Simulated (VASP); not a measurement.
# Pd (Fm-3m) in VASP: relaxation of cell and atoms with LDA

Aim: the relaxation of cell and atoms of Pd with LDA.

All numbers are computed with VASP 6.6.1; they aren't measurements. Logs are shortened: lines on timing, memory, paths and dates and some standing lists are left out, and cuts for length are marked.

### 1 The cell of the first run

It takes space group Fm-3m (No. 225, cubic). Conventional cell: a = 3.893 Å, b = 3.893 Å, c = 3.893 Å, α = 90.00°, β = 90.00°, γ = 90.00°. Pd (site symmetry m-3m) has 12 Pd at 2.75 Å within 3.6 Å.

### 2 Relaxation of cell and atoms, LDA

File INCAR:

```
PREC     = Accurate       # precision mode
ENCUT    = 500            # plane-wave cutoff, eV
EDIFF    = 1E-7           # SCF threshold, eV
ISMEAR   = -1             # smearing method
SIGMA    = 0.05           # smearing width, eV
LREAL    = False          # projectors in reciprocal space
LASPH    = True           # aspherical terms in the spheres
NELM     = 120            # most SCF steps
ALGO     = Normal         # electronic algorithm
ISIF     = 3              # what is computed and relaxed
LWAVE    = False          # write WAVECAR
LCHARG   = False          # write CHGCAR
GGA      = CA             # functional
IBRION   = 2              # ionic algorithm
NSW      = 80             # ionic steps
EDIFFG   = -0.03          # ionic threshold
GGA_COMPAT= False        
NELMIN   = 4
```

File KPOINTS:

```
regular mesh
0
Gamma
  10 10 10
```

File POSCAR:

```
Pd
1.0
    0.0000000000      1.9465000000      1.9465000000
    1.9465000000      0.0000000000      1.9465000000
    1.9465000000      1.9465000000      0.0000000000
Pd
1
Direct
    0.0000000000      0.0000000000      0.0000000000
```

Potentials or basis: VASP PAW LDA potentials, release 64 (Pd).

Run with:

```console
> cat potpaw_LDA.64/Pd/POTCAR > POTCAR
> mpirun -np 1 vasp_std > vasp.out
```

OUTCAR:

```text
PREC = Accurate
   ENCUT = 500
   EDIFF = 1E-7
   ISMEAR = -1
   LREAL = False
   LASPH = True
   NELM = 120
   ISIF = 3
   GGA = CA
   IBRION = 2
   NSW = 80
   EDIFFG = -0.03
   NELMIN = 4

 ion  position               nearest neighbor table
   1  0.000  0.000  0.000-

  LATTYP: Found a face centered cubic cell.
 ALAT       =     3.8930000000

  Lattice vectors:

 A1 = (   0.0000000000,   1.9465000000,   1.9465000000)
 A2 = (   1.9465000000,   0.0000000000,   1.9465000000)
 A3 = (   1.9465000000,   1.9465000000,   0.0000000000)

Analysis of symmetry for initial positions (statically):
=====================================================================
 Subroutine PRICEL returns:
 Original cell was already a primitive cell.

 Routine SETGRP: Setting up the symmetry group for a
 face centered cubic supercell.

 Subroutine GETGRP returns: Found 48 space group operations
 (whereof 48 operations were pure point group operations)
 out of a pool of 48 trial point group operations.

The static configuration has the point symmetry O_h .

Analysis of symmetry for dynamics (positions and initial velocities):
=====================================================================
 Subroutine PRICEL returns:
 Original cell was already a primitive cell.

 Routine SETGRP: Setting up the symmetry group for a
 face centered cubic supercell.

 Subroutine GETGRP returns: Found 48 space group operations
 (whereof 48 operations were pure point group operations)
 out of a pool of 48 trial point group operations.

The dynamic configuration has the point symmetry O_h .

 Subroutine INISYM returns: Found 48 space group operations
 (whereof 48 operations are pure point group operations),
 and found     1 'primitive' translations

----------------------------------------------------------------------------------------

                                     Primitive cell

  volume of cell :      14.7500

  direct lattice vectors                    reciprocal lattice vectors
     0.000000000  1.946500000  1.946500000    -0.256871307  0.256871307  0.256871307
     1.946500000  0.000000000  1.946500000     0.256871307 -0.256871307  0.256871307
     1.946500000  1.946500000  0.000000000     0.256871307  0.256871307 -0.256871307

  length of vectors
     2.752766699  2.752766699  2.752766699     0.444914156  0.444914156  0.444914156

  position of ions in fractional coordinates (direct lattice)
     0.000000000  0.000000000  0.000000000

  ion indices of the primitive-cell ions
   primitive index   ion index
                 1           1

----------------------------------------------------------------------------------------

 KPOINTS: regular mesh

Automatic generation of k-mesh.
 Grid dimensions read from file:
 generate k-points for:   10   10   10

 Generating k-lattice:

  Cartesian coordinates                     Fractional coordinates (reciprocal lattice)
    -0.025687131  0.025687131  0.025687131     0.100000000  0.000000000  0.000000000
     0.025687131 -0.025687131  0.025687131     0.000000000  0.100000000  0.000000000
     0.025687131  0.025687131 -0.025687131     0.000000000  0.000000000  0.100000000

  Length of vectors
     0.044491416  0.044491416  0.044491416

  Shift w.r.t. Gamma in fractional coordinates (k-lattice)
     0.000000000  0.000000000  0.000000000

 Subroutine IBZKPT returns following result:
 ===========================================

 Found     47 irreducible k-points:

 Following reciprocal coordinates:
            Coordinates               Weight
  0.000000  0.000000  0.000000      1.000000
  0.100000  0.000000  0.000000      8.000000
  0.200000  0.000000  0.000000      8.000000
  0.300000  0.000000  0.000000      8.000000
  0.400000  0.000000  0.000000      8.000000
  0.500000  0.000000  0.000000      4.000000
[... 16 lines left out ...]
  0.300000  0.300000  0.000000      6.000000
  0.400000  0.300000  0.000000     24.000000
 [... further k-points ...]
   k-points           NKPTS =     47   k-points in BZ     NKDIM =     47   number of bands    NBANDS=      9
   number of dos      NEDOS =    301   number of ions     NIONS =      1
   total plane-waves  NPLWV =   8000
   dimension x,y,z NGX =    20 NGY =   20 NGZ =   20
   dimension x,y,z NGXF=    40 NGYF=   40 NGZF=   40
   ions per type =               1
   NGX,Y,Z   is equivalent  to a cutoff of  12.08, 12.08, 12.08 a.u.
   NGXF,Y,Z  is equivalent  to a cutoff of  24.16, 24.16, 24.16 a.u.
 SYSTEM =  unknown system
   PREC   = accura    normal or accurate (medium, high low for compatibility)
   ISTART =      0    job   : 0-new  1-cont  2-samecut
   ICHARG =      2    charge: 1-file 2-atom 10-const
   ISPIN  =      1    spin polarized calculation?
   LNONCOLLINEAR =      F non collinear calculations
   LSORBIT =      F    spin-orbit coupling
   LASPH  =      T    aspherical Exc in radial PAW
   ENCUT  =  500.0 eV  36.75 Ry    6.06 a.u.   5.02  5.02  5.02*2*pi/ulx,y,z
   NELM   =    120;   NELMIN=  4; NELMDL= -5     # of ELM steps
   EDIFF  = 0.1E-06   stopping-criterion for ELM
   LREAL  =      F    real-space projection
   EDIFFG = -.3E-01   stopping-criterion for IOM
   NSW    =     80    number of steps for IOM
   IBRION =      2    ionic relax: 0-MD 1-quasi-New 2-CG
   NFREE  =      1    steps in history (QN), initial steepest desc. (CG)
   ISIF   =      3    stress and relaxation
   ISYM   =      2    0-nonsym 1-usesym 2-fastsym
   POTIM  = 0.5000    time-step for ionic-motion
   TEBEG  =    0.0;   TEEND  =   0.0 temperature during run
   PSTRESS=    0.0 pullay stress
   NELECT =      10.0000    total number of electrons
   NUPDOWN=      -1.0000    fix difference up-down
   EMIN   =  10.00;   EMAX   =-10.00  energy-range for DOS
   EFERMI =   0.00;   METHOD = LEGACY
   ISMEAR =    -1;   SIGMA  =   0.05  broadening in eV -4-tet -1-fermi 0-gaus
   EFERMI_NEDOS =   21; number of points for ismear=-14 and -15
   IALGO  =     38    algorithm
   IMIX   =      4    mixing-type and parameters
     AMIX     =   0.40;   BMIX     =  1.00
     AMIX_MAG =   1.60;   BMIX_MAG =  1.00
  volume/ion in A,a.u.               =      14.75        99.54
  Fermi-wavevector in a.u.,A,eV,Ry     =   1.438171  2.717748 28.141404  2.068335
  Thomas-Fermi vector in A             =   2.557167
   LORBIT       =      0    0 simple, 1 ext, 2 COOP (PROOUT), +10 PAW based schemes
   GGA     = CA    functional components
   LHFCALC =     F    Hartree Fock is set to
   AEXX    =    0.0000 exact exchange contribution
   IVDW    =     0    specifies the selected vdW correction
   LEPSILON=     F    determine dielectric tensor
   LRPA    =     F    only Hartree local field effects (RPA)
 conjugate gradient relaxation of ions
 non-spin polarized calculation
  energy-cutoff  :      500.00
  volume of cell :       14.75
 maximum number of plane-waves:       388
   NGX =  9   NGY =  9   NGZ =  9

--------------------------------------- Ionic step        1  -------------------------------------------

 number of electron      10.0000000 magnetization

 number of electron       9.9999999 magnetization

 Free energy of the ion-electron system (eV)
  ---------------------------------------------------
  ext. energy  EPLUGINS =         0.00000000
  ---------------------------------------------------
  free energy    TOTEN  =        -6.49985488 eV

  energy without entropy =       -6.48495992  energy(sigma->0) =       -6.49240740

 E-fermi :   9.6153     XC(G=0): -13.5160

 val. band max:        9.5988912184   @ k =   0.5000   0.1000   0.0000
 cond. band min:       9.6432054942   @ k =   0.5000   0.2000   0.0000
 fundamental gap:      0.0443142758
 Fermi energy:         9.6152861880

 k-point     1 :       0.0000    0.0000    0.0000
  band No.  band energies     occupation
      1       2.3542      2.00000
      2       6.7286      2.00000
      3       6.7286      2.00000
      4       6.7286      2.00000
      5       8.3735      2.00000
      6       8.3735      2.00000
      7      26.7250      0.00000
      8      31.4410      0.00000
      9      31.4410      0.00000

 k-point     2 :       0.1000    0.0000    0.0000
  band No.  band energies     occupation
      1       2.7116      2.00000
      2       6.6091      2.00000
      3       6.8479      2.00000
      4       6.8479      2.00000
      5       8.3212      2.00000
      6       8.3212      2.00000
      7      27.0691      0.00000
      8      29.4989      0.00000
      9      31.8523      0.00000
[... 321 lines left out ...]
 POSITION                                       TOTAL-FORCE (eV/Angst)
 -----------------------------------------------------------------------------------
      0.00000      0.00000      0.00000         0.000000      0.000000      0.000000
 -----------------------------------------------------------------------------------
    total drift:                                0.000000      0.000000      0.000000

  FREE ENERGIE OF THE ION-ELECTRON SYSTEM (eV)
  ---------------------------------------------------
  free  energy   TOTEN  =        -6.4602939174 eV

  energy  without entropy=       -6.4484560681  energy(sigma->0) =       -6.45437499

--------------------------------------- Ionic step        3  -------------------------------------------

 number of electron      10.0000005 magnetization

 Free energy of the ion-electron system (eV)
  ---------------------------------------------------
  ext. energy  EPLUGINS =         0.00000000
  ---------------------------------------------------
  free energy    TOTEN  =        -6.51570141 eV

  energy without entropy =       -6.50193646  energy(sigma->0) =       -6.50881894

 E-fermi :  10.3225     XC(G=0): -13.7604

 val. band max:       10.3065082541   @ k =   0.5000   0.1000   0.0000
 cond. band min:      10.3541377698   @ k =   0.5000   0.2000   0.0000
 fundamental gap:      0.0476295157
 Fermi energy:        10.3225450003

 k-point     1 :       0.0000    0.0000    0.0000
  band No.  band energies     occupation
      1       2.7387      2.00000
      2       7.2416      2.00000
      3       7.2416      2.00000
      4       7.2416      2.00000
      5       8.9965      2.00000
      6       8.9965      2.00000
      7      27.4288      0.00000
      8      32.3766      0.00000
      9      32.3766      0.00000

 k-point     2 :       0.1000    0.0000    0.0000
  band No.  band energies     occupation
      1       3.1087      2.00000
      2       7.1128      2.00000
      3       7.3681      2.00000
      4       7.3681      2.00000
      5       8.9393      2.00000
      6       8.9393      2.00000
      7      27.8238      0.00000
      8      30.4262      0.00000
      9      32.8309      0.00000
[... 286 lines left out ...]
 POSITION                                       TOTAL-FORCE (eV/Angst)
 -----------------------------------------------------------------------------------
      0.00000      0.00000      0.00000         0.000000      0.000000      0.000000
 -----------------------------------------------------------------------------------
    total drift:                                0.000000     -0.000000     -0.000000

  FREE ENERGIE OF THE ION-ELECTRON SYSTEM (eV)
  ---------------------------------------------------
  free  energy   TOTEN  =        -6.5157014081 eV

  energy  without entropy=       -6.5019364627  energy(sigma->0) =       -6.50881894

 reached required accuracy - stopping structural energy minimisation
```

Run time: 10 s. Hardware: 1 thread of Intel Xeon (Emerald Rapids), shared host; peak memory 0.13 GiB.

Results:

- Free energy: -6.5157 eV
- Relaxed volume: 14.17 Å³/atom
- Relaxed cell: a = 2.716 Å, b = 2.716 Å, c = 2.716 Å, α = 60.00°, β = 60.00°, γ = 60.00°
- Space group after relaxing (to 0.1 Å): Fm-3m (No. 225)
- Energy gained by relaxing: 15.8 meV/atom
- Ionic steps: 3
- Pressure after relaxing: -0.2 GPa
- Band gap on the k mesh: zero (bands 5 and 6 overlap by 1.69 eV)

Step by step:
| step | energy change (eV) | largest force (eV/Å) | pressure (GPa) | volume (Å³) |
| --- | --- | --- | --- | --- |
| 1 | 0.0000 | 0.0000 | -8.26 | 14.75 |
| 2 | 0.0396 | 0.0000 | 19.62 | 13.19 |
| 3 | -0.0158 | 0.0000 | -0.20 | 14.17 |

Final structure:
```cif
data_structure
_symmetry_space_group_name_H-M 'P 1'
_symmetry_Int_Tables_number 1
_cell_length_a 2.7165
_cell_length_b 2.7165
_cell_length_c 2.7165
_cell_angle_alpha 60.000
_cell_angle_beta 60.000
_cell_angle_gamma 60.000
_cell_volume 14.17
loop_
_atom_site_label
_atom_site_type_symbol
_atom_site_fract_x
_atom_site_fract_y
_atom_site_fract_z
_atom_site_occupancy
Pd1 Pd 0.00000 0.00000 0.00000 1
```

Levels at points of the mesh, in eV from the Fermi level:
```csv
k point,band 1,band 2,band 3,band 4,band 5,band 6,band 7,band 8,band 9
"(0.00, 0.00, 0.00)",-7.58,-3.08,-3.08,-3.08,-1.33,-1.33,17.11,22.05,22.05
"(0.50, 0.00, 0.00)",-5.70,-3.13,-3.13,-0.03,-0.03,0.82,7.55,16.49,21.28
"(0.50, 0.50, 0.00)",-5.81,-5.51,-0.05,0.30,0.30,3.22,11.11,13.25,13.25
```

LDA usually gives volumes a few per cent too small. Zero-point motion and thermal expansion aren't in these numbers.

The gap in the log of VASP goes by the Fermi energy; the results here count the filled bands.